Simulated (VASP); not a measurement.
HoN:

```xyz
2
Lattice="0.0000 2.4370 2.4370 2.4370 0.0000 2.4370 2.4370 2.4370 0.0000" Properties=species:S:1:pos:R:3 pbc="T T T"
Ho    0.0000    0.0000    0.0000
N     2.4370    2.4370    2.4370
```

Base run:

```yaml
Program: VASP 6.6.1
Functional: LDA
Potentials_or_basis: VASP PAW PBE potentials, release 64 (Ho, N)
Cutoff: 600 eV
k_mesh: 8 × 8 × 8
Occupations: fermi-dirac, width 0.1 eV
Spin: collinear spin, ferromagnetic start
Starting_moments: "[6.04, 0.0] μB"
Fixed_moment: 6.04 μB
Hubbard_terms: Ho f U = 5.4 eV
```

Its results: pressure -6.9 GPa; site moments Ho +4.54; N +0.60 μB.

**Question.** The run is repeated on the same cell with these changes: fixed moment from 6.04 μB to 0.75 μB; moments at the start from [6.04, 0.0] to [0.75, 0.0]. What comes out?

**Answer.** Pressure -8.0 GPa; site moments Ho +1.28; N -0.30 μB.

Caveats: the magnetic or orbital state may not be the lowest; the cell stands under tension; the PAW data sets were made with another functional, which shifts forces and pressure a little; the total moment is fixed, so each spin has its own Fermi level and the state may be an excited one.

Timing: of two timed runs behind this (LDA+U single point; inputs of 2 atoms), the shorter took 1.7 min of wall time and the longer 3.6 min, on one MPI rank of Intel Xeon 8481C. Launch command: `mpirun -np 1 vasp_std > vasp.out`. The hosts were shared with other jobs, which can slow a run.
